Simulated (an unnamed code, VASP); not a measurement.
**BeS in VASP and in the unnamed code**

```
CELL_PARAMETERS angstrom
-1.77561 1.77561 5.94915
1.77561 -1.77561 5.94915
1.77561 1.77561 -5.94915
ATOMIC_POSITIONS crystal
Be 0.19542 0.19542 0.00000
Be 0.94542 0.44542 0.50000
S 0.36512 0.36512 0.00000
S 0.11512 0.61512 0.50000
```

Alike in both runs: task relaxation of cell and atoms; functional PBE; k mesh 12 × 12 × 12; occupations gaussian, width 0.02 eV; no spin polarisation.

|  | VASP | unnamed code |
| --- | --- | --- |
| version | VASP 6.6.1 | unnamed code |
| potentials or method | VASP PAW PBE potentials, release 64 (Be, S) | scalar-relativistic, plane waves, PAW |
| plane-wave cutoff (eV) | 600 | 420 |
| valence electrons in the cell | 16 | 16 |

The unnamed code gave:

```
gap on the k mesh at the Fermi level, each at its own relaxed structure (eV)  : 1.74
relaxed volume (Å³/atom)                                                      : 18.76
relaxed length of the cell vector where the two differ most in proportion (Å) : 6.459
```

Question: Which values does VASP return?

Answer: gap on the k mesh at the Fermi level, each at its own relaxed structure (eV): 1.77; relaxed volume (Å³/atom): 18.77; relaxed length of the cell vector where the two differ most in proportion (Å): 6.459.

Time and hardware:

- unnamed code: 51 s of wall time on 1 thread of an Intel Xeon Platinum 8488C (Sapphire Rapids), started by `dft run input.yaml --threads 1 --pin off --max-ram 2560MiB --backend cpu --events-out ev --progress --plain --runs-dir out`.

Each run was timed once on a shared host, so it is rough. The unnamed code's time covers its whole relaxation, of 3 steps. The unnamed code was a development build. These times show the scale of the cost.
